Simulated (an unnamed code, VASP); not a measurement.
## Two plane-wave programs on TiH5

The input INCAR:

```
SYSTEM = TiH5
ALGO = Normal
EDIFF = 1E-6
ENCUT = 500
GGA = PE
GGA_COMPAT = .FALSE.
ISIF = 2
ISMEAR = 0
LASPH = .TRUE.
LCHARG = .FALSE.
LREAL = .FALSE.
LWAVE = .FALSE.
NBANDS = 18
NELM = 120
PREC = Accurate
SIGMA = 0.1
```

KPOINTS

```
k-points
0
G
  6 6 6
  0 0 0
```

Contents of POSCAR:

```
TiH5
1.0
    0.0000000000      2.9647580000      2.9647580000
    2.9647580000      0.0000000000      2.9647580000
    2.9647580000      2.9647580000      0.0000000000
Ti H
1 5
Direct
    0.0000000000      0.0000000000      0.0000000000
    0.7500000000      0.7500000000      0.7500000000
    0.3758891600      0.3758891600      0.8723325100
    0.3758891600      0.8723325100      0.3758891600
    0.3758891600      0.3758891600      0.3758891600
    0.8723325100      0.3758891600      0.3758891600
```

Input for the unnamed code:

```yaml
crystal:
  lattice:
    - [0.0, 2.964758, 2.964758]
    - [2.964758, 0.0, 2.964758]
    - [2.964758, 2.964758, 0.0]
  atoms:
    - { symbol: Ti, position: [0.0, 0.0, 0.0] }
    - { symbol: H, position: [0.75, 0.75, 0.75] }
    - { symbol: H, position: [0.37588916, 0.37588916, 0.87233251] }
    - { symbol: H, position: [0.37588916, 0.87233251, 0.37588916] }
    - { symbol: H, position: [0.37588916, 0.37588916, 0.37588916] }
    - { symbol: H, position: [0.87233251, 0.37588916, 0.37588916] }
basis:
  ecutwfc: 420
kpoints:
  mp_grid: { grid: [6, 6, 6] }
hamiltonian:
  xc: pbe
scf:
  occupations: { method: gaussian, width: 0.1 }
  lower_state_search: "off"
output:
  forces: true
  stress: true
  eigenvalues: true
```

Change from the starting cell: species swapped into the ZrCu5 type (F-43m, No. 216).

Alike in both runs: task single point; functional PBE; k mesh 6 × 6 × 6; occupations gaussian, width 0.1 eV; no spin polarisation.

|  | VASP | unnamed code |
| --- | --- | --- |
| version | VASP 6.6.1 | unnamed code |
| potentials or method | VASP PAW PBE potentials, release 64 (Ti_sv, H) | scalar-relativistic, plane waves, PAW |
| plane-wave cutoff (eV) | 500 | 420 |
| valence electrons in the cell | 17 | 17 |

|  | VASP | unnamed code | unnamed code less VASP |
| --- | --- | --- | --- |
| gap on the k mesh at the Fermi level (eV) | none | none | - |
| pressure (GPa) | -27.6 | -27.4 | +0.17 |
| rms of the force components (eV/Å) | 0.118 | 0.118 | +0.0001 |

Atom by atom the forces differ by 0.000 eV/Å (rms over components). A gap of «none» marks a metal or a gap that the smearing closes.

Time and hardware:

|  | unnamed code | VASP |
| --- | --- | --- |
| wall time | 0.92 s | not given |
| run on | 1 thread | 1 core |
| processor | Intel Xeon Platinum 8488C (Sapphire Rapids) | Intel Xeon Platinum 8375C (Ice Lake) |
| launch command | `dft run input.yaml --threads 1 --pin off --max-ram 2560MiB --backend cpu --events-out ev --progress --plain --runs-dir out` | `mpirun -np 1 vasp_std > vasp.out` |

Each run was timed once on a host shared with other jobs, which can slow it. A run may also have computed things that aren't shown. The unnamed code was a development build. These times show the scale of the cost.
